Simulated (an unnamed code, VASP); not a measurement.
# Two plane-wave programs on AlRu

```
CELL_PARAMETERS angstrom
2.78523 0.00000 0.00000
0.00000 2.78523 0.00000
0.00000 0.00000 2.78523
ATOMIC_POSITIONS crystal
Al 0.50000 0.50000 0.50000
Ru 0.00000 0.00000 0.00000
```

Alike in both runs: task relaxation of cell and atoms; functional PBE; k mesh 8 × 8 × 8; occupations gaussian, width 0.1 eV; no spin polarisation.

```csv
,VASP,unnamed code
version,VASP 6.6.1,unnamed code
potentials or method,"VASP PAW PBE potentials, release 64 (Al, Ru_pv), cutoff 500 eV","scalar-relativistic, plane waves, PAW"
valence electrons in the cell,17,19
```

|  | VASP | unnamed code | unnamed code less VASP |
| --- | --- | --- | --- |
| gap on the k mesh at the Fermi level, each at its own relaxed structure (eV) | none | none | - |
| relaxed volume (Å³/atom) | 13.56 | 13.57 | +0.014 |
| relaxed cell length with the largest relative difference (Å) | 3.004 | 3.005 | +0.0010 |

A gap of «none» marks a metal or a gap that the smearing closes. VASP's potentials hold 17 valence electrons a cell and the unnamed code's 19, so a difference there can come from the potentials and not from the codes.

Noted on VASP's run: the volume moved by over 15 %.
